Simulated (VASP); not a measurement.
# RbFe2 (Fm-3m) in VASP: single point with r2SCAN

Aim: the single point of RbFe2 with r2SCAN.

Everything below comes from runs of VASP 6.6.1. Logs are shortened: lines on timing, memory, paths and dates and some standing lists are left out, and cuts for length are marked.

## (1) The cell of the first run

The structure is cubic, space group Fm-3m (No. 225). The conventional cell has a = 5.939 Å, b = 5.939 Å, c = 5.939 Å, α = 90.00°, β = 90.00°, γ = 90.00°. Rb (site symmetry m-3m) has 8 Fe at 2.57 Å within 3.4 Å. Within 3.4 Å of Fe (site symmetry -43m) lie 4 Rb at 2.57 Å and 6 Fe at 2.97 Å.

## (2) Single point, r2SCAN

Input file POSCAR:

```
RbFe2
1.0
    0.0000000000      2.9697325232      2.9697325232
    2.9697325232      0.0000000000      2.9697325232
    2.9697325232      2.9697325232      0.0000000000
Rb Fe
1 2
Direct
    0.0000000000      0.0000000000      0.0000000000
    0.2500000000      0.2500000000      0.2500000000
    0.7500000000      0.7500000000      0.7500000000
```

Input file INCAR.step1:

```
PREC = Accurate ; ENCUT = 660
ISMEAR = -1 ; SIGMA = 0.0106
LREAL = False ; LASPH = True
NELM = 120 ; NBANDS = 20
GGA = PE ; ALGO = Normal
EDIFF = 1E-5 ; LWAVE = True
LCHARG = False ; GGA_COMPAT = False
```

Input file INCAR.step2:

```
PREC = Accurate ; ENCUT = 660
EDIFF = 1E-6 ; ISMEAR = -1
SIGMA = 0.0106 ; LREAL = False
LASPH = True ; NELM = 120
ALGO = Normal ; ISIF = 2
LWAVE = False ; LCHARG = True
METAGGA = R2SCAN ; LMIXTAU = True
LELF = True ; LVHAR = True
NBANDS = 20 ; ISTART = 1
GGA_COMPAT = False
```

Input file KPOINTS:

```
regular mesh
0
Gamma
  5 5 5
```

Potentials or basis: VASP PAW PBE potentials, release 64 (Rb_sv, Fe).

Command:

```console
$ cat potpaw_PBE.64/Rb_sv/POTCAR potpaw_PBE.64/Fe/POTCAR > POTCAR
$ cp INCAR.step1 INCAR
$ mpirun -np 1 vasp_std > vasp.out
$ cp INCAR.step2 INCAR
$ mpirun -np 1 vasp_std > vasp.out
```

OUTCAR:

```text
PREC = Accurate
   ENCUT = 660
   EDIFF = 1E-6
   ISMEAR = -1
   LREAL = False
   LASPH = True
   NELM = 120
   ISIF = 2
   METAGGA = R2SCAN
   ISTART = 1

 ion  position               nearest neighbor table
   1  0.000  0.000  0.000-   3 2.57   3 2.57   3 2.57   2 2.57   3 2.57   2 2.57   2 2.57   2 2.57

   2  0.250  0.250  0.250-   1 2.57   1 2.57   1 2.57   1 2.57   3 2.97   3 2.97   3 2.97   3 2.97
                             3 2.97   3 2.97
   3  0.750  0.750  0.750-   1 2.57   1 2.57   1 2.57   1 2.57   2 2.97   2 2.97   2 2.97   2 2.97
                             2 2.97   2 2.97

  LATTYP: Found a face centered cubic cell.
 ALAT       =     5.9394650464

  Lattice vectors:

 A1 = (   0.0000000000,   2.9697325232,   2.9697325232)
 A2 = (   2.9697325232,   0.0000000000,   2.9697325232)
 A3 = (   2.9697325232,   2.9697325232,   0.0000000000)

Analysis of symmetry for initial positions (statically):
=====================================================================
 Subroutine PRICEL returns:
 Original cell was already a primitive cell.

 Routine SETGRP: Setting up the symmetry group for a
 face centered cubic supercell.

 Subroutine GETGRP returns: Found 48 space group operations
 (whereof 48 operations were pure point group operations)
 out of a pool of 48 trial point group operations.

The static configuration has the point symmetry O_h .

Analysis of symmetry for dynamics (positions and initial velocities):
=====================================================================
 Subroutine PRICEL returns:
 Original cell was already a primitive cell.

 Routine SETGRP: Setting up the symmetry group for a
 face centered cubic supercell.

 Subroutine GETGRP returns: Found 48 space group operations
 (whereof 48 operations were pure point group operations)
 out of a pool of 48 trial point group operations.

The dynamic configuration has the point symmetry O_h .

 Subroutine INISYM returns: Found 48 space group operations
 (whereof 48 operations are pure point group operations),
 and found     1 'primitive' translations

----------------------------------------------------------------------------------------

                                     Primitive cell

  volume of cell :      52.3820

  direct lattice vectors                    reciprocal lattice vectors
     0.000000000  2.969732523  2.969732523    -0.168365331  0.168365331  0.168365331
     2.969732523  0.000000000  2.969732523     0.168365331 -0.168365331  0.168365331
     2.969732523  2.969732523  0.000000000     0.168365331  0.168365331 -0.168365331

  length of vectors
     4.199836011  4.199836011  4.199836011     0.291617308  0.291617308  0.291617308

  position of ions in fractional coordinates (direct lattice)
     0.000000000  0.000000000  0.000000000
     0.250000000  0.250000000  0.250000000
     0.750000000  0.750000000  0.750000000

  ion indices of the primitive-cell ions
   primitive index   ion index
                 1           1
                 2           2
                 3           3

----------------------------------------------------------------------------------------

 KPOINTS: regular mesh

Automatic generation of k-mesh.
 Grid dimensions read from file:
 generate k-points for:    5    5    5

 Generating k-lattice:

  Cartesian coordinates                     Fractional coordinates (reciprocal lattice)
    -0.033673066  0.033673066  0.033673066     0.200000000  0.000000000  0.000000000
     0.033673066 -0.033673066  0.033673066     0.000000000  0.200000000  0.000000000
     0.033673066  0.033673066 -0.033673066     0.000000000  0.000000000  0.200000000

  Length of vectors
     0.058323462  0.058323462  0.058323462

  Shift w.r.t. Gamma in fractional coordinates (k-lattice)
     0.000000000  0.000000000  0.000000000

 Subroutine IBZKPT returns following result:
 ===========================================

 Found     10 irreducible k-points:

 Following reciprocal coordinates:
            Coordinates               Weight
  0.000000  0.000000  0.000000      1.000000
  0.200000  0.000000  0.000000      8.000000
  0.400000  0.000000  0.000000      8.000000
  0.200000  0.200000  0.000000      6.000000
  0.400000  0.200000  0.000000     24.000000
 -0.400000  0.200000  0.000000     24.000000
 -0.200000  0.200000  0.000000     12.000000
  0.400000  0.400000  0.000000      6.000000
 -0.400000  0.400000  0.000000     12.000000
 -0.400000  0.400000  0.200000     24.000000
   k-points           NKPTS =     10   k-points in BZ     NKDIM =     10   number of bands    NBANDS=     20
   number of dos      NEDOS =    301   number of ions     NIONS =      3
   total plane-waves  NPLWV =  46656
   dimension x,y,z NGX =    36 NGY =   36 NGZ =   36
   dimension x,y,z NGXF=    72 NGYF=   72 NGZF=   72
   ions per type =               1   2
   NGX,Y,Z   is equivalent  to a cutoff of  14.25, 14.25, 14.25 a.u.
   NGXF,Y,Z  is equivalent  to a cutoff of  28.50, 28.50, 28.50 a.u.
 SYSTEM =  unknown system
   PREC   = accura    normal or accurate (medium, high low for compatibility)
   ISTART =      1    job   : 0-new  1-cont  2-samecut
   ICHARG =      0    charge: 1-file 2-atom 10-const
   ISPIN  =      1    spin polarized calculation?
   LNONCOLLINEAR =      F non collinear calculations
   LSORBIT =      F    spin-orbit coupling
   LASPH  =      T    aspherical Exc in radial PAW
   ENCUT  =  660.0 eV  48.51 Ry    6.96 a.u.   8.80  8.80  8.80*2*pi/ulx,y,z
   NELM   =    120;   NELMIN=  2; NELMDL=  0     # of ELM steps
   EDIFF  = 0.1E-05   stopping-criterion for ELM
   LREAL  =      F    real-space projection
   EDIFFG = 0.1E-04   stopping-criterion for IOM
   NSW    =      0    number of steps for IOM
   IBRION =     -1    ionic relax: 0-MD 1-quasi-New 2-CG
   NFREE  =      0    steps in history (QN), initial steepest desc. (CG)
   ISIF   =      2    stress and relaxation
   ISYM   =      2    0-nonsym 1-usesym 2-fastsym
   POTIM  = 0.5000    time-step for ionic-motion
   TEBEG  =    0.0;   TEEND  =   0.0 temperature during run
   PSTRESS=    0.0 pullay stress
   NELECT =      25.0000    total number of electrons
   NUPDOWN=      -1.0000    fix difference up-down
   EMIN   =  10.00;   EMAX   =-10.00  energy-range for DOS
   EFERMI =   0.00;   METHOD = LEGACY
   ISMEAR =    -1;   SIGMA  =   0.01  broadening in eV -4-tet -1-fermi 0-gaus
   EFERMI_NEDOS =   21; number of points for ismear=-14 and -15
   IALGO  =     38    algorithm
   IMIX   =      4    mixing-type and parameters
     AMIX     =   0.40;   BMIX     =  1.00
     AMIX_MAG =   1.60;   BMIX_MAG =  1.00
  volume/ion in A,a.u.               =      17.46       117.83
  Fermi-wavevector in a.u.,A,eV,Ry     =   1.279364  2.417648 22.269643  1.636773
  Thomas-Fermi vector in A             =   2.411854
   LORBIT       =      0    0 simple, 1 ext, 2 COOP (PROOUT), +10 PAW based schemes
   METAGGA = R2SCAN    functional components
   LHFCALC =     F    Hartree Fock is set to
   AEXX    =    0.0000 exact exchange contribution
   IVDW    =     0    specifies the selected vdW correction
   LEPSILON=     F    determine dielectric tensor
   LRPA    =     F    only Hartree local field effects (RPA)
 non-spin polarized calculation
  energy-cutoff  :      660.00
  volume of cell :       52.38
 maximum number of plane-waves:      2038
   NGX = 17   NGY = 17   NGZ = 17

 number of electron      25.0000007 magnetization

 Free energy of the ion-electron system (eV)
  ---------------------------------------------------
  ext. energy  EPLUGINS =         0.00000000
  ---------------------------------------------------
  free energy    TOTEN  =       -31.15462840 eV

  energy without entropy =      -31.14927474  energy(sigma->0) =      -31.15195157

 E-fermi :   3.6020     XC(G=0): -11.5798

 val. band max:        3.5737265749   @ k =   0.4000   0.2000   0.0000
 cond. band min:       3.6020412225   @ k =  -0.4000   0.4000   0.2000
 fundamental gap:      0.0283146475
 Fermi energy:         3.6019864309

 k-point     1 :       0.0000    0.0000    0.0000
  band No.  band energies     occupation
      1     -25.1014      2.00000
      2      -8.9241      2.00000
      3      -8.9241      2.00000
      4      -8.9241      2.00000
      5      -0.5170      2.00000
      6       1.5822      2.00000
[... 12 lines left out ...]
     19      12.2446      0.00000
     20      12.2446      0.00000

 k-point     2 :       0.2000    0.0000    0.0000
  band No.  band energies     occupation
      1     -25.0764      2.00000
      2      -9.1682      2.00000
      3      -8.9337      2.00000
      4      -8.9337      2.00000
      5       0.3345      2.00000
      6       1.7374      2.00000
[... 12 lines left out ...]
     19      11.2450      0.00000
     20      11.2450      0.00000

 k-point     3 :       0.4000    0.0000    0.0000
  band No.  band energies     occupation
      1     -25.0359      2.00000
      2      -9.5086      2.00000
      3      -8.9495      2.00000
      4      -8.9495      2.00000
      5       1.7212      2.00000
      6       2.1668      2.00000
[... 12 lines left out ...]
     19      11.7775      0.00000
     20      11.7775      0.00000

 k-point     4 :       0.2000    0.2000    0.0000
  band No.  band energies     occupation
      1     -25.0682      2.00000
      2      -9.1926      2.00000
      3      -8.9627      2.00000
      4      -8.9627      2.00000
      5       0.6517      2.00000
      6       1.6767      2.00000
[... 12 lines left out ...]
     19       9.7065      0.00000
     20      12.0872      0.00000

 k-point     5 :       0.4000    0.2000    0.0000
  band No.  band energies     occupation
      1     -25.0329      2.00000
      2      -9.4222      2.00000
      3      -9.0360      2.00000
      4      -8.9844      2.00000
      5       1.5901      2.00000
      6       1.9970      2.00000
[... 12 lines left out ...]
     19       9.4915      0.00000
     20      12.1979      0.00000

 k-point     6 :      -0.4000    0.2000    0.0000
  band No.  band energies     occupation
      1     -25.0194      2.00000
      2      -9.4621      2.00000
      3      -9.1320      2.00000
      4      -8.9694      2.00000
      5       1.6883      2.00000
      6       1.9225      2.00000
[... 12 lines left out ...]
     19      10.5549      0.00000
     20      11.2867      0.00000

 k-point     7 :      -0.2000    0.2000    0.0000
  band No.  band energies     occupation
      1     -25.0463      2.00000
      2      -9.3302      2.00000
      3      -9.0577      2.00000
      4      -8.9377      2.00000
      5       1.3232      2.00000
      6       1.8405      2.00000
[... 12 lines left out ...]
     19       9.7781      0.00000
     20      12.0436      0.00000

 k-point     8 :       0.4000    0.4000    0.0000
  band No.  band energies     occupation
      1     -25.0145      2.00000
      2      -9.5405      2.00000
      3      -9.0247      2.00000
      4      -9.0247      2.00000
      5       1.2717      2.00000
      6       1.5622      2.00000
[... 12 lines left out ...]
     19       8.6277      0.00000
     20      11.7748      0.00000

 k-point     9 :      -0.4000    0.4000    0.0000
  band No.  band energies     occupation
      1     -25.0062      2.00000
      2      -9.4941      2.00000
      3      -9.1609      2.00000
      4      -9.0157      2.00000
      5       1.3054      2.00000
      6       1.5227      2.00000
[... 12 lines left out ...]
     19       8.9611      0.00000
     20      11.8995      0.00000

 k-point    10 :      -0.4000    0.4000    0.2000
  band No.  band energies     occupation
      1     -25.0112      2.00000
      2      -9.4084      2.00000
      3      -9.2093      2.00000
      4      -9.0189      2.00000
      5       1.4591      2.00000
      6       1.8388      2.00000
[... 12 lines left out ...]
     19      10.1739      0.00000
     20      11.4056      0.00000

------------------------ aborting loop because EDIFF is reached ----------------------------------------

  FORCE on cell =-STRESS in cart. coord.  units (eV):
  Direction    XX          YY          ZZ          XY          YZ          ZX
  --------------------------------------------------------------------------------------
  -------------------------------------------------------------------------------------
  Total        0.4410140      0.4410140      0.4410140     -0.0000000     -0.0000000     -0.0000000
  in kB       13.4890365     13.4890365     13.4890365     -0.0000000     -0.0000000     -0.0000000
  external PRESSURE =      13.4890365 kB  Pullay stress =       0.0000000 kB

 VOLUME and BASIS-vectors are now :
 -----------------------------------------------------------------------------
  energy-cutoff  :      660.00
  volume of cell :       52.38
      direct lattice vectors                 reciprocal lattice vectors
     0.000000000  2.969732523  2.969732523    -0.168365331  0.168365331  0.168365331
     2.969732523  0.000000000  2.969732523     0.168365331 -0.168365331  0.168365331
     2.969732523  2.969732523  0.000000000     0.168365331  0.168365331 -0.168365331

 POSITION                                       TOTAL-FORCE (eV/Angst)
 -----------------------------------------------------------------------------------
      0.00000      0.00000      0.00000         0.000000      0.000000      0.000000
      1.48487      1.48487      1.48487        -0.000000     -0.000000      0.000000
      4.45460      4.45460      4.45460        -0.000000      0.000000     -0.000000
 -----------------------------------------------------------------------------------
    total drift:                                0.000000      0.000000      0.000000

  FREE ENERGIE OF THE ION-ELECTRON SYSTEM (eV)
  ---------------------------------------------------
  free  energy   TOTEN  =       -31.1546284009 eV

  energy  without entropy=      -31.1492747428  energy(sigma->0) =      -31.15195157
```

Run time: 88 s. Hardware: 1 thread of Intel Xeon 8481C, shared host; peak memory 0.22 GiB.

What came out:

```
Free energy            : -31.1546 eV
Pressure               : 1.3 GPa
Band gap on the k mesh : zero (an odd number of electrons rules out a gap without spin polarisation)
```

Caveat: the k points lie up to 0.37 Å⁻¹ apart, too coarse for converged energies and pressures of a metal; the PAW data sets were made with another functional, which shifts forces and pressure a little; the run has no spin polarisation.

The gap in the log of VASP goes by the Fermi energy; the results here count the filled bands.